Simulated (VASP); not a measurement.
# ZnO (P6_3mc) in VASP: notebook

ZnO is run at these levels: RPBE; tasks: relaxation of cell and atoms, single point.

All numbers are computed with VASP 6.6.1; they aren't measurements. Logs are shortened: lines on timing, memory, paths and dates and some standing lists are left out, and cuts for length are marked.

## Step 1: The cell of the first run

It takes space group P6_3mc (No. 186, hexagonal). Conventional cell: a = 3.249 Å, b = 3.249 Å, c = 5.206 Å, α = 90.00°, β = 90.00°, γ = 120.00°. Zn (site symmetry 3m) has 4 O at 1.97 to 1.98 Å within 2.6 Å. Within 2.6 Å of O (site symmetry 3m) lie 4 Zn at 1.97 to 1.98 Å.

## Step 2: Relaxation of cell and atoms, RPBE, target pressure 6 GPa, at which the enthalpy is minimised

File INCAR:

```
ALGO = Normal
EDIFF = 1E-7
EDIFFG = -0.01
ENCUT = 600
GGA = RP
GGA_COMPAT = False
IBRION = 2
ISIF = 3
ISMEAR = 0
LASPH = True
LCHARG = False
LREAL = False
LWAVE = False
NELM = 120
NELMIN = 4
NSW = 80
PREC = Accurate
PSTRESS = 60.0
SIGMA = 0.01
```

File KPOINTS:

```
k-points
0
Gamma
  6 6 3
```

File POSCAR:

```
ZnO
1.0
    3.2493080000      0.0000000000      0.0000000000
   -1.6246540000      2.8139832727      0.0000000000
    0.0000000000      0.0000000000      5.2057090000
Zn O
2 2
Direct
    0.3333333333      0.6666666667      0.5000000000
    0.6666666667      0.3333333333      0.0000000000
    0.6666666667      0.3333333333      0.3790100000
    0.3333333333      0.6666666667      0.8790100000
```

Potentials or basis: VASP PAW PBE potentials, release 64 (Zn, O).

Started as:

```sh
> cat potpaw_PBE.64/Zn/POTCAR potpaw_PBE.64/O/POTCAR > POTCAR
> mpirun -np 1 vasp_std > vasp.out
```

OUTCAR:

```text
EDIFF = 1E-7
   EDIFFG = -0.01
   ENCUT = 600
   GGA = RP
   IBRION = 2
   ISIF = 3
   ISMEAR = 0
   LASPH = True
   LREAL = False
   NELM = 120
   NELMIN = 4
   NSW = 80
   PREC = Accurate
   PSTRESS = 60.0

 ion  position               nearest neighbor table
   1  0.333  0.667  0.500-   4 1.97   3 1.98   3 1.98   3 1.98
   2  0.667  0.333  0.000-   3 1.97   4 1.98   4 1.98   4 1.98
   3  0.667  0.333  0.379-   2 1.97   1 1.98   1 1.98   1 1.98
   4  0.333  0.667  0.879-   1 1.97   2 1.98   2 1.98   2 1.98

  LATTYP: Found a hexagonal cell.
 ALAT       =     3.2493080000
 C/A-ratio  =     1.6020977390

  Lattice vectors:

 A1 = (   3.2493080000,   0.0000000000,   0.0000000000)
 A2 = (  -1.6246540000,   2.8139832727,   0.0000000000)
 A3 = (   0.0000000000,   0.0000000000,   5.2057090000)

Analysis of symmetry for initial positions (statically):
=====================================================================
 Subroutine PRICEL returns:
 Original cell was already a primitive cell.

 Routine SETGRP: Setting up the symmetry group for a
 hexagonal supercell.

 Subroutine GETGRP returns: Found 12 space group operations
 (whereof  6 operations were pure point group operations)
 out of a pool of 24 trial point group operations.

The static configuration has the point symmetry C_3v.
 The point group associated with its full space group is C_6v.

Analysis of symmetry for dynamics (positions and initial velocities):
=====================================================================
 Subroutine PRICEL returns:
 Original cell was already a primitive cell.

 Routine SETGRP: Setting up the symmetry group for a
 hexagonal supercell.

 Subroutine GETGRP returns: Found 12 space group operations
 (whereof  6 operations were pure point group operations)
 out of a pool of 24 trial point group operations.

The dynamic configuration has the point symmetry C_3v.
 The point group associated with its full space group is C_6v.

 Subroutine INISYM returns: Found 12 space group operations
 (whereof  6 operations are pure point group operations),
 and found     1 'primitive' translations

----------------------------------------------------------------------------------------

                                     Primitive cell

  volume of cell :      47.5984

  direct lattice vectors                    reciprocal lattice vectors
     3.249308000  0.000000000  0.000000000     0.307757836  0.177684070  0.000000000
    -1.624654000  2.813983273  0.000000000     0.000000000  0.355368139  0.000000000
     0.000000000  0.000000000  5.205709000     0.000000000  0.000000000  0.192096792

  length of vectors
     3.249308000  3.249308000  5.205709000     0.355368139  0.355368139  0.192096792

  position of ions in fractional coordinates (direct lattice)
     0.333333333  0.666666667  0.500000000
     0.666666667  0.333333333  0.000000000
     0.666666667  0.333333333  0.379010000
     0.333333333  0.666666667  0.879010000

  ion indices of the primitive-cell ions
   primitive index   ion index
                 1           1
                 2           2
                 3           3
                 4           4

----------------------------------------------------------------------------------------

 KPOINTS: k-points

Automatic generation of k-mesh.
 Grid dimensions read from file:
 generate k-points for:    6    6    3

 Generating k-lattice:

  Cartesian coordinates                     Fractional coordinates (reciprocal lattice)
     0.051292973  0.029614012  0.000000000     0.166666667  0.000000000  0.000000000
     0.000000000  0.059228023  0.000000000     0.000000000  0.166666667  0.000000000
     0.000000000  0.000000000  0.064032264     0.000000000  0.000000000  0.333333333

  Length of vectors
     0.059228023  0.059228023  0.064032264

  Shift w.r.t. Gamma in fractional coordinates (k-lattice)
     0.000000000  0.000000000  0.000000000

 Subroutine IBZKPT returns following result:
 ===========================================

 Found     14 irreducible k-points:

 Following reciprocal coordinates:
            Coordinates               Weight
  0.000000  0.000000  0.000000      1.000000
  0.166667  0.000000  0.000000      6.000000
  0.333333 -0.000000  0.000000      6.000000
  0.500000  0.000000  0.000000      3.000000
  0.166667  0.166667  0.000000      6.000000
  0.333333  0.166667  0.000000     12.000000
  0.333333  0.333333  0.000000      2.000000
  0.000000  0.000000  0.333333      2.000000
  0.166667  0.000000  0.333333     12.000000
  0.333333 -0.000000  0.333333     12.000000
  0.500000  0.000000  0.333333      6.000000
  0.166667  0.166667  0.333333     12.000000
  0.333333  0.166667  0.333333     24.000000
  0.333333  0.333333  0.333333      4.000000
   k-points           NKPTS =     14   k-points in BZ     NKDIM =     14   number of bands    NBANDS=     22
   number of dos      NEDOS =    301   number of ions     NIONS =      4
   total plane-waves  NPLWV =  32928
   dimension x,y,z NGX =    28 NGY =   28 NGZ =   42
   dimension x,y,z NGXF=    56 NGYF=   56 NGZF=   84
   ions per type =               2   2
   NGX,Y,Z   is equivalent  to a cutoff of  14.33, 14.33, 13.41 a.u.
   NGXF,Y,Z  is equivalent  to a cutoff of  28.65, 28.65, 26.83 a.u.
 SYSTEM =  unknown system
   PREC   = accura    normal or accurate (medium, high low for compatibility)
   ISTART =      0    job   : 0-new  1-cont  2-samecut
   ICHARG =      2    charge: 1-file 2-atom 10-const
   ISPIN  =      1    spin polarized calculation?
   LNONCOLLINEAR =      F non collinear calculations
   LSORBIT =      F    spin-orbit coupling
   LASPH  =      T    aspherical Exc in radial PAW
   ENCUT  =  600.0 eV  44.10 Ry    6.64 a.u.   6.49  6.49 10.40*2*pi/ulx,y,z
   NELM   =    120;   NELMIN=  4; NELMDL= -5     # of ELM steps
   EDIFF  = 0.1E-06   stopping-criterion for ELM
   LREAL  =      F    real-space projection
   EDIFFG = -.1E-01   stopping-criterion for IOM
   NSW    =     80    number of steps for IOM
   IBRION =      2    ionic relax: 0-MD 1-quasi-New 2-CG
   NFREE  =      1    steps in history (QN), initial steepest desc. (CG)
   ISIF   =      3    stress and relaxation
   ISYM   =      2    0-nonsym 1-usesym 2-fastsym
   POTIM  = 0.5000    time-step for ionic-motion
   TEBEG  =    0.0;   TEEND  =   0.0 temperature during run
   PSTRESS=   60.0 pullay stress
   NELECT =      36.0000    total number of electrons
   NUPDOWN=      -1.0000    fix difference up-down
   EMIN   =  10.00;   EMAX   =-10.00  energy-range for DOS
   EFERMI =   0.00;   METHOD = LEGACY
   ISMEAR =     0;   SIGMA  =   0.01  broadening in eV -4-tet -1-fermi 0-gaus
   EFERMI_NEDOS =   21; number of points for ismear=-14 and -15
   IALGO  =     38    algorithm
   IMIX   =      4    mixing-type and parameters
     AMIX     =   0.40;   BMIX     =  1.00
     AMIX_MAG =   1.60;   BMIX_MAG =  1.00
  volume/ion in A,a.u.               =      11.90        80.30
  Fermi-wavevector in a.u.,A,eV,Ry     =   1.491574  2.818667 30.270160  2.224794
  Thomas-Fermi vector in A             =   2.604212
   LORBIT       =      0    0 simple, 1 ext, 2 COOP (PROOUT), +10 PAW based schemes
   GGA     = RP    functional components
   LHFCALC =     F    Hartree Fock is set to
   AEXX    =    0.0000 exact exchange contribution
   IVDW    =     0    specifies the selected vdW correction
   LEPSILON=     F    determine dielectric tensor
   LRPA    =     F    only Hartree local field effects (RPA)
 conjugate gradient relaxation of ions
 non-spin polarized calculation
 Gauss-broadening in eV      SIGMA  =   0.01
  energy-cutoff  :      600.00
  volume of cell :       47.60
 maximum number of plane-waves:      1605
 NGX is ok and might be reduce to    28

--------------------------------------- Ionic step        1  -------------------------------------------

 number of electron      36.0000008 magnetization

 Free energy of the ion-electron system (eV)
  ---------------------------------------------------
  ext. energy  EPLUGINS =         0.00000000
  ---------------------------------------------------
  free energy    TOTEN  =       -16.25652722 eV

  energy without entropy =      -16.25652722  energy(sigma->0) =      -16.25652722

------------------------ aborting loop because EDIFF is reached ----------------------------------------

  FORCE on cell =-STRESS in cart. coord.  units (eV):
  Direction    XX          YY          ZZ          XY          YZ          ZX
  --------------------------------------------------------------------------------------
  -------------------------------------------------------------------------------------
  Total        2.9416174      2.9416174      3.4456081      0.0000000      0.0000000      0.0000000
  in kB       99.0157960     99.0157960    115.9802870      0.0000000      0.0000000      0.0000000
  external PRESSURE =      44.6706263 kB  Pullay stress =      60.0000000 kB

 VOLUME and BASIS-vectors are now :
 -----------------------------------------------------------------------------
  energy-cutoff  :      600.00
  volume of cell :       47.60
      direct lattice vectors                 reciprocal lattice vectors
     3.249308000  0.000000000  0.000000000     0.307757836  0.177684070  0.000000000
    -1.624654000  2.813983273  0.000000000     0.000000000  0.355368139  0.000000000
     0.000000000  0.000000000  5.205709000     0.000000000  0.000000000  0.192096792
[... 130 lines left out ...]
  FREE ENERGIE OF THE ION-ELECTRON SYSTEM (eV)
  ---------------------------------------------------
  free  energy   TOTEN  =       -16.3306537803 eV

  energy  without entropy=      -16.3306537803  energy(sigma->0) =      -16.33065378

  enthalpy is  TOTEN    =       -14.4940111326 eV   P V=        1.8366426477

--------------------------------------- Ionic step        5  -------------------------------------------

 number of electron      36.0000015 magnetization

 Free energy of the ion-electron system (eV)
  ---------------------------------------------------
  ext. energy  EPLUGINS =         0.00000000
  ---------------------------------------------------
  free energy    TOTEN  =       -16.33020292 eV

  energy without entropy =      -16.33020292  energy(sigma->0) =      -16.33020292

 E-fermi :   1.1969     XC(G=0): -10.4908

 val. band max:        1.1277800430   @ k =   0.0000   0.0000   0.0000
 cond. band min:       1.9601109251   @ k =   0.0000   0.0000   0.0000
 fundamental gap:      0.8323308821
 Fermi energy:         1.1969254833

 k-point     1 :       0.0000    0.0000    0.0000
  band No.  band energies     occupation
      1     -16.8176      2.00000
      2     -16.1543      2.00000
      3      -4.4217      2.00000
      4      -4.4217      2.00000
      5      -4.3677      2.00000
      6      -4.2464      2.00000
[... 14 lines left out ...]
     21       9.3552      0.00000
     22      13.9633      0.00000
[... 345 lines left out ...]
 POSITION                                       TOTAL-FORCE (eV/Angst)
 -----------------------------------------------------------------------------------
     -0.00000      1.89158      2.63439         0.000000      0.000000      0.007623
      1.63816      0.94579      5.27156        -0.000000      0.000000      0.007623
      1.63816      0.94579      2.00181         0.000000     -0.000000     -0.007623
     -0.00000      1.89158      4.63898        -0.000000     -0.000000     -0.007623
 -----------------------------------------------------------------------------------
    total drift:                                0.000000      0.000001      0.001640

  FREE ENERGIE OF THE ION-ELECTRON SYSTEM (eV)
  ---------------------------------------------------
  free  energy   TOTEN  =       -16.3302029193 eV

  energy  without entropy=      -16.3302029193  energy(sigma->0) =      -16.33020292

  enthalpy is  TOTEN    =       -14.4940462343 eV   P V=        1.8361566850

 reached required accuracy - stopping structural energy minimisation
```

It took 77 s on 1 thread of Intel Xeon (Emerald Rapids), shared host; peak memory 0.19 GiB.

Results:

| Property | Result |
| --- | --- |
| Free energy | -16.3302 eV |
| Relaxed volume | 12.26 Å³/atom |
| Relaxed cell | a = 3.276 Å, b = 3.276 Å, c = 5.274 Å, α = 90.00°, β = 90.00°, γ = 120.00° |
| Space group after relaxing (to 0.1 Å) | P6_3mc (No. 186) |
| Energy change on relaxing (the run minimises the enthalpy) | -18.4 meV/atom |
| Ionic steps | 5 |
| Pressure after relaxing | 6.0 GPa |
| Largest force after relaxing | 0.008 eV/Å |
| Band gap on the k mesh | 0.83 eV |

Forces in eV/Å, atoms in the order of the input:
```
Zn   0.000  0.000  0.008
Zn   0.000  0.000  0.008
O    0.000  0.000 -0.008
O    0.000  0.000 -0.008
```

Step by step:
| step | energy change (eV) | largest force (eV/Å) | pressure (GPa) | volume (Å³) |
| --- | --- | --- | --- | --- |
| 1 | 0.0000 | 0.0814 | 10.47 | 47.60 |
| 2 | -0.0996 | 0.0297 | 3.48 | 49.92 |
| 3 | -0.0731 | 0.0056 | 6.03 | 49.02 |
| 4 | -0.0741 | 0.0045 | 5.90 | 49.04 |
| 5 | -0.0737 | 0.0076 | 5.95 | 49.03 |

Final structure:
```cif
data_structure
_symmetry_space_group_name_H-M 'P 1'
_symmetry_Int_Tables_number 1
_cell_length_a 3.2763
_cell_length_b 3.2763
_cell_length_c 5.2743
_cell_angle_alpha 90.000
_cell_angle_beta 90.000
_cell_angle_gamma 120.000
_cell_volume 49.03
loop_
_atom_site_label
_atom_site_type_symbol
_atom_site_fract_x
_atom_site_fract_y
_atom_site_fract_z
_atom_site_occupancy
Zn1 Zn 0.33333 0.66667 0.49947 1
Zn2 Zn 0.66667 0.33333 0.99947 1
O1 O 0.66667 0.33333 0.37954 1
O2 O 0.33333 0.66667 0.87954 1
```

Caveat: the cell is relaxed towards a set pressure, so the run minimises the enthalpy, not the energy; the PAW data sets were made with another functional, which shifts forces and pressure a little. Zero-point motion and thermal expansion aren't in these numbers.

## Step 3: Single point, RPBE

This run uses another cell than the first one, of 12.01 Å³/atom.

File INCAR:

```
SYSTEM = ZnO
ALGO = Normal
EDIFF = 1E-6
ENCUT = 600
GGA = RP
GGA_COMPAT = .FALSE.
ISIF = 2
ISMEAR = 0
LASPH = .TRUE.
LCHARG = .FALSE.
LREAL = .FALSE.
LWAVE = .FALSE.
NBANDS = 26
NELM = 120
PREC = Accurate
SIGMA = 0.01
```

File KPOINTS:

```
k-points
0
G
  6 6 3
  0 0 0
```

File POSCAR:

```
ZnO
1.0
    3.2533717447      0.0000000000      0.0000000000
   -1.6266858724      2.8175025789      0.0000000000
    0.0000000000      0.0000000000      5.2416846987
Zn O
2 2
Direct
    0.3333333333      0.6666666667      0.4996591797
    0.6666666667      0.3333333333     -0.0003408203
    0.6666666667      0.3333333333      0.3793508203
    0.3333333333      0.6666666667      0.8793508203
```

Potentials or basis: VASP PAW PBE potentials, release 64 (Zn, O).

Started as:

```sh
> cat potpaw_PBE.64/Zn/POTCAR potpaw_PBE.64/O/POTCAR > POTCAR
> mpirun -np 1 vasp_std > vasp.out
```

Wall time 23 s (1 thread of Intel Xeon 8481C, shared host); peak memory 0.17 GiB.

It converged, with:

* Free energy: -16.2855 eV
* Pressure: 9.0 GPa
* Largest force: 0.003 eV/Å
* Band gap on the k mesh: 0.86 eV

Forces on the atoms (eV/Å):
```
Zn   0.000  0.000  0.003
Zn   0.000  0.000  0.003
O    0.000  0.000 -0.003
O    0.000  0.000 -0.003
```

Levels at points of the mesh, in eV from the valence-band top:
| k point | band 16 | band 17 | band 18 | band 19 | band 20 | band 21 |
| --- | --- | --- | --- | --- | --- | --- |
| (0.00, 0.00, 0.00) | -0.09 | 0.00 | 0.00 | 0.86 | 5.28 | 8.29 |
| (0.50, 0.00, 0.00) | -2.22 | -1.26 | -0.83 | 5.82 | 6.98 | 7.69 |

Caveat: the cell stands under pressure; the PAW data sets were made with another functional, which shifts forces and pressure a little.

(Continued in part 2 of 2.)
